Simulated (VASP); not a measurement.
# Cd (P6_3/mmc) in VASP: single point with PBE

Aim: the single point of Cd with PBE.

Program: VASP 6.6.1. These are calculated values, not measurements. Logs are shortened: lines on timing, memory, paths and dates and some standing lists are left out, and cuts for length are marked.

**1. The cell of the first run**

It takes space group P6_3/mmc (No. 194, hexagonal). The conventional cell has a = 2.958 Å, b = 2.958 Å, c = 5.886 Å, α = 90.00°, β = 90.00°, γ = 120.00°. Cd (site symmetry -6m2) has 12 Cd at 2.96 to 3.40 Å within 3.9 Å.

**2. Single point, PBE**

Contents of INCAR:

```
PREC = Accurate
ENCUT = 500
EDIFF = 1E-6
ISMEAR = 0
SIGMA = 0.1
LREAL = F
LASPH = T
NELM = 120
ALGO = Normal
ISIF = 2
LWAVE = F
LCHARG = F
GGA = PE
NBANDS = 19
GGA_COMPAT = F
```

Contents of KPOINTS:

```
Automatic mesh
0
Gamma
  9 9 4
```

Contents of POSCAR:

```
Cd
1.0
    2.9584748202      0.0000000000      0.0000000000
   -1.4792374101      2.5621143508      0.0000000000
    0.0000000000      0.0000000000      5.8859279300
Cd
2
Direct
    0.3333333300      0.6666666700      0.2500000000
    0.6666666700      0.3333333300      0.7500000000
```

Potentials or basis: VASP PAW PBE potentials, release 64 (Cd).

On the command line:

```bash
cat potpaw_PBE.64/Cd/POTCAR > POTCAR
mpirun -np 1 vasp_std > vasp.out
```

OUTCAR:

```text
PREC = Accurate
   ENCUT = 500
   EDIFF = 1E-6
   ISMEAR = 0
   LREAL = F
   LASPH = T
   NELM = 120
   ISIF = 2
   GGA = PE

 ion  position               nearest neighbor table
   1  0.333  0.667  0.250-   2 3.40   2 3.40   2 3.40   2 3.40   2 3.40   2 3.40
   2  0.667  0.333  0.750-   1 3.40   1 3.40   1 3.40   1 3.40   1 3.40   1 3.40

  LATTYP: Found a hexagonal cell.
 ALAT       =     2.9584748202
 C/A-ratio  =     1.9895142895

  Lattice vectors:

 A1 = (   2.9584748202,   0.0000000000,   0.0000000000)
 A2 = (  -1.4792374101,   2.5621143508,   0.0000000000)
 A3 = (   0.0000000000,   0.0000000000,   5.8859279300)

Analysis of symmetry for initial positions (statically):
=====================================================================
 Subroutine PRICEL returns:
 Original cell was already a primitive cell.

 Routine SETGRP: Setting up the symmetry group for a
 hexagonal supercell.

 Subroutine GETGRP returns: Found 24 space group operations
 (whereof 12 operations were pure point group operations)
 out of a pool of 24 trial point group operations.

The static configuration has the point symmetry D_3d.
 The point group associated with its full space group is D_6h.

Analysis of symmetry for dynamics (positions and initial velocities):
=====================================================================
 Subroutine PRICEL returns:
 Original cell was already a primitive cell.

 Routine SETGRP: Setting up the symmetry group for a
 hexagonal supercell.

 Subroutine GETGRP returns: Found 24 space group operations
 (whereof 12 operations were pure point group operations)
 out of a pool of 24 trial point group operations.

The dynamic configuration has the point symmetry D_3d.
 The point group associated with its full space group is D_6h.

 Subroutine INISYM returns: Found 24 space group operations
 (whereof 12 operations are pure point group operations),
 and found     1 'primitive' translations

----------------------------------------------------------------------------------------

                                     Primitive cell

  volume of cell :      44.6150

  direct lattice vectors                    reciprocal lattice vectors
     2.958474820  0.000000000  0.000000000     0.338012003  0.195151321  0.000000000
    -1.479237410  2.562114351  0.000000000     0.000000000  0.390302642  0.000000000
     0.000000000  0.000000000  5.885927930     0.000000000  0.000000000  0.169896746

  length of vectors
     2.958474820  2.958474820  5.885927930     0.390302642  0.390302642  0.169896746

  position of ions in fractional coordinates (direct lattice)
     0.333333330  0.666666670  0.250000000
     0.666666670  0.333333330  0.750000000

  ion indices of the primitive-cell ions
   primitive index   ion index
                 1           1
                 2           2

----------------------------------------------------------------------------------------

 KPOINTS: Automatic mesh

Automatic generation of k-mesh.
 Grid dimensions read from file:
 generate k-points for:    9    9    4

 Generating k-lattice:

  Cartesian coordinates                     Fractional coordinates (reciprocal lattice)
     0.037556889  0.021683480  0.000000000     0.111111111  0.000000000  0.000000000
     0.000000000  0.043366960  0.000000000     0.000000000  0.111111111  0.000000000
     0.000000000  0.000000000  0.042474186     0.000000000  0.000000000  0.250000000

  Length of vectors
     0.043366960  0.043366960  0.042474186

  Shift w.r.t. Gamma in fractional coordinates (k-lattice)
     0.000000000  0.000000000  0.000000000

 Subroutine IBZKPT returns following result:
 ===========================================

 Found     36 irreducible k-points:

 Following reciprocal coordinates:
            Coordinates               Weight
  0.000000  0.000000  0.000000      1.000000
  0.111111  0.000000  0.000000      6.000000
  0.222222  0.000000  0.000000      6.000000
  0.333333  0.000000  0.000000      6.000000
  0.444444  0.000000  0.000000      6.000000
  0.111111  0.111111  0.000000      6.000000
[... 16 lines left out ...]
  0.333333  0.222222  0.250000     24.000000
  0.333333  0.333333  0.250000      4.000000
 [... further k-points ...]
   k-points           NKPTS =     36   k-points in BZ     NKDIM =     36   number of bands    NBANDS=     19
   number of dos      NEDOS =    301   number of ions     NIONS =      2
   total plane-waves  NPLWV =  27648
   dimension x,y,z NGX =    24 NGY =   24 NGZ =   48
   dimension x,y,z NGXF=    48 NGYF=   48 NGZF=   96
   ions per type =               2
   NGX,Y,Z   is equivalent  to a cutoff of  13.49, 13.49, 13.56 a.u.
   NGXF,Y,Z  is equivalent  to a cutoff of  26.97, 26.97, 27.11 a.u.
 SYSTEM =  unknown system
   PREC   = accura    normal or accurate (medium, high low for compatibility)
   ISTART =      0    job   : 0-new  1-cont  2-samecut
   ICHARG =      2    charge: 1-file 2-atom 10-const
   ISPIN  =      1    spin polarized calculation?
   LNONCOLLINEAR =      F non collinear calculations
   LSORBIT =      F    spin-orbit coupling
   LASPH  =      T    aspherical Exc in radial PAW
   ENCUT  =  500.0 eV  36.75 Ry    6.06 a.u.   5.39  5.39 10.73*2*pi/ulx,y,z
   NELM   =    120;   NELMIN=  2; NELMDL= -5     # of ELM steps
   EDIFF  = 0.1E-05   stopping-criterion for ELM
   LREAL  =      F    real-space projection
[... 7 lines left out ...]
   TEBEG  =    0.0;   TEEND  =   0.0 temperature during run
   PSTRESS=    0.0 pullay stress
   NELECT =      24.0000    total number of electrons
   NUPDOWN=      -1.0000    fix difference up-down
   EMIN   =  10.00;   EMAX   =-10.00  energy-range for DOS
   EFERMI =   0.00;   METHOD = LEGACY
   ISMEAR =     0;   SIGMA  =   0.10  broadening in eV -4-tet -1-fermi 0-gaus
   EFERMI_NEDOS =   21; number of points for ismear=-14 and -15
   IALGO  =     38    algorithm
   IMIX   =      4    mixing-type and parameters
     AMIX     =   0.40;   BMIX     =  1.00
     AMIX_MAG =   1.60;   BMIX_MAG =  1.00
  volume/ion in A,a.u.               =      22.31       150.54
  Fermi-wavevector in a.u.,A,eV,Ry     =   1.331429  2.516037 24.119105  1.772704
  Thomas-Fermi vector in A             =   2.460441
   LORBIT       =      0    0 simple, 1 ext, 2 COOP (PROOUT), +10 PAW based schemes
   GGA     = PE    functional components
   LHFCALC =     F    Hartree Fock is set to
   AEXX    =    0.0000 exact exchange contribution
   IVDW    =     0    specifies the selected vdW correction
   LEPSILON=     F    determine dielectric tensor
   LRPA    =     F    only Hartree local field effects (RPA)
 non-spin polarized calculation
 Gauss-broadening in eV      SIGMA  =   0.10
  energy-cutoff  :      500.00
  volume of cell :       44.62
 maximum number of plane-waves:      1162
 NGX is ok and might be reduce to    24

 number of electron      24.0000002 magnetization

 Free energy of the ion-electron system (eV)
  ---------------------------------------------------
  ext. energy  EPLUGINS =         0.00000000
  ---------------------------------------------------
  free energy    TOTEN  =        -1.47611639 eV

  energy without entropy =       -1.47169387  energy(sigma->0) =       -1.47390513

 E-fermi :   3.0052     XC(G=0): -10.8436

 val. band max:        2.6046845524   @ k =   0.1111   0.0000   0.2500
 cond. band min:       3.0591109214   @ k =   0.3333   0.2222   0.2500
 fundamental gap:      0.4544263690
 Fermi energy:         3.0052362869

 k-point     1 :       0.0000    0.0000    0.0000
  band No.  band energies     occupation
      1      -7.1111      2.00000
      2      -6.9286      2.00000
      3      -6.4897      2.00000
      4      -6.4897      2.00000
      5      -6.4542      2.00000
      6      -6.4542      2.00000
[... 11 lines left out ...]
     18      18.1857      0.00000
     19      18.6510      0.00000

 k-point     2 :       0.1111    0.0000    0.0000
  band No.  band energies     occupation
      1      -6.9875      2.00000
      2      -6.8151      2.00000
      3      -6.5353      2.00000
      4      -6.4902      2.00000
      5      -6.3740      2.00000
      6      -6.3413      2.00000
[... 11 lines left out ...]
     18      17.0971      0.00000
     19      18.6616      0.00000

 k-point     3 :       0.2222    0.0000    0.0000
  band No.  band energies     occupation
      1      -6.9375      2.00000
      2      -6.7730      2.00000
      3      -6.5008      2.00000
      4      -6.3374      2.00000
      5      -6.3173      2.00000
      6      -6.1111      2.00000
[... 11 lines left out ...]
     18      15.2657      0.00000
     19      16.4535      0.00000

 k-point     4 :       0.3333    0.0000    0.0000
  band No.  band energies     occupation
      1      -7.1139      2.00000
      2      -6.9647      2.00000
      3      -6.6427      2.00000
      4      -6.3225      2.00000
      5      -6.2558      2.00000
      6      -6.0992      2.00000
[... 11 lines left out ...]
     18      15.6505      0.00000
     19      16.0607      0.00000

 k-point     5 :       0.4444    0.0000    0.0000
  band No.  band energies     occupation
      1      -7.2452      2.00000
      2      -7.0986      2.00000
      3      -6.8274      2.00000
      4      -6.4521      2.00000
      5      -6.1509      2.00000
      6      -6.1055      2.00000
[... 11 lines left out ...]
     18      15.5838      0.00000
     19      15.8467      0.00000

 k-point     6 :       0.1111    0.1111    0.0000
  band No.  band energies     occupation
      1      -6.8088      2.00000
      2      -6.7005      2.00000
      3      -6.5753      2.00000
      4      -6.5616      2.00000
      5      -6.1802      2.00000
      6      -6.1791      2.00000
[... 11 lines left out ...]
     18      16.5763      0.00000
     19      17.0352      0.00000

 k-point     7 :       0.2222    0.1111    0.0000
  band No.  band energies     occupation
      1      -6.8944      2.00000
      2      -6.7458      2.00000
      3      -6.4989      2.00000
      4      -6.4558      2.00000
      5      -6.2918      2.00000
      6      -6.2862      2.00000
[... 11 lines left out ...]
     18      14.9082      0.00000
     19      14.9125      0.00000

 k-point     8 :       0.3333    0.1111    0.0000
  band No.  band energies     occupation
      1      -7.0641      2.00000
      2      -6.9119      2.00000
      3      -6.7342      2.00000
      4      -6.4050      2.00000
      5      -6.1879      2.00000
      6      -6.1655      2.00000
[... 256 lines left out ...]
 k-point    20 :       0.3333    0.1111    0.2500
  band No.  band energies     occupation
      1      -7.0389      2.00000
      2      -6.9370      2.00000
      3      -6.7409      2.00000
      4      -6.5427      2.00000
      5      -6.1720      2.00000
      6      -6.0440      2.00000
[... 11 lines left out ...]
     18      12.4550      0.00000
     19      14.3006      0.00000

 k-point    21 :       0.4444    0.1111    0.2500
  band No.  band energies     occupation
      1      -7.1053      2.00000
      2      -7.0054      2.00000
      3      -6.8137      2.00000
      4      -6.5849      2.00000
      5      -6.1934      2.00000
      6      -5.9428      2.00000
[... 11 lines left out ...]
     18      12.0916      0.00000
     19      15.7550      0.00000

 k-point    22 :       0.2222    0.2222    0.2500
  band No.  band energies     occupation
      1      -6.7365      2.00000
      2      -6.7235      2.00000
      3      -6.5757      2.00000
      4      -6.5470      2.00000
      5      -6.3635      2.00000
      6      -6.2056      2.00000
[... 11 lines left out ...]
     18      12.0586      0.00000
     19      14.4296      0.00000

 k-point    23 :       0.3333    0.2222    0.2500
  band No.  band energies     occupation
      1      -6.7614      2.00000
      2      -6.7264      2.00000
      3      -6.6134      2.00000
      4      -6.5312      2.00000
      5      -6.3522      2.00000
      6      -6.0822      2.00000
[... 11 lines left out ...]
     18      10.8228      0.00000
     19      13.4833      0.00000

 k-point    24 :       0.3333    0.3333    0.2500
  band No.  band energies     occupation
      1      -6.6108      2.00000
      2      -6.5191      2.00000
      3      -6.5191      2.00000
      4      -6.3593      2.00000
      5      -6.3082      2.00000
      6      -6.3082      2.00000
[... 11 lines left out ...]
     18      10.2067      0.00000
     19      11.6309      0.00000

 [... further k-points ...]
[... 5 lines left out ...]
  --------------------------------------------------------------------------------------
  -------------------------------------------------------------------------------------
  Total        0.5475791      0.5475791      0.8004325      0.0000000      0.0000000      0.0000000
  in kB       19.6641913     19.6641913     28.7444471      0.0000000      0.0000000      0.0000000
  external PRESSURE =      22.6909433 kB  Pullay stress =       0.0000000 kB

 VOLUME and BASIS-vectors are now :
 -----------------------------------------------------------------------------
  energy-cutoff  :      500.00
  volume of cell :       44.62
      direct lattice vectors                 reciprocal lattice vectors
     2.958474820  0.000000000  0.000000000     0.338012003  0.195151321  0.000000000
    -1.479237410  2.562114351  0.000000000     0.000000000  0.390302642  0.000000000
     0.000000000  0.000000000  5.885927930     0.000000000  0.000000000  0.169896746

 POSITION                                       TOTAL-FORCE (eV/Angst)
 -----------------------------------------------------------------------------------
     -0.00000      1.70808      1.47148         0.000000      0.000000      0.000000
      1.47924      0.85404      4.41445        -0.000000     -0.000000      0.000000
 -----------------------------------------------------------------------------------
    total drift:                               -0.000002      0.000001      0.000000

  FREE ENERGIE OF THE ION-ELECTRON SYSTEM (eV)
  ---------------------------------------------------
  free  energy   TOTEN  =        -1.4761163926 eV

  energy  without entropy=       -1.4716938691  energy(sigma->0) =       -1.47390513
```

It took 19 s on 1 thread of Intel Xeon (Emerald Rapids), shared host; peak memory 0.18 GiB.

Results:

* Free energy: -1.4761 eV
* Pressure: 2.3 GPa
* Band gap on the k mesh: zero (bands 12 and 13 overlap by 4.33 eV)

Levels at points of the mesh, in eV from the Fermi level:
| k point | band 10 | band 11 | band 12 | band 13 | band 14 | band 15 |
| --- | --- | --- | --- | --- | --- | --- |
| (0.00, 0.00, 0.00) | -8.73 | -8.73 | -3.86 | -3.31 | 8.77 | 13.05 |
| (0.00, 0.00, 0.50) | -8.81 | -7.52 | -7.52 | 2.57 | 2.57 | 14.84 |

The gap in the log of VASP goes by the Fermi energy; the results here count the filled bands.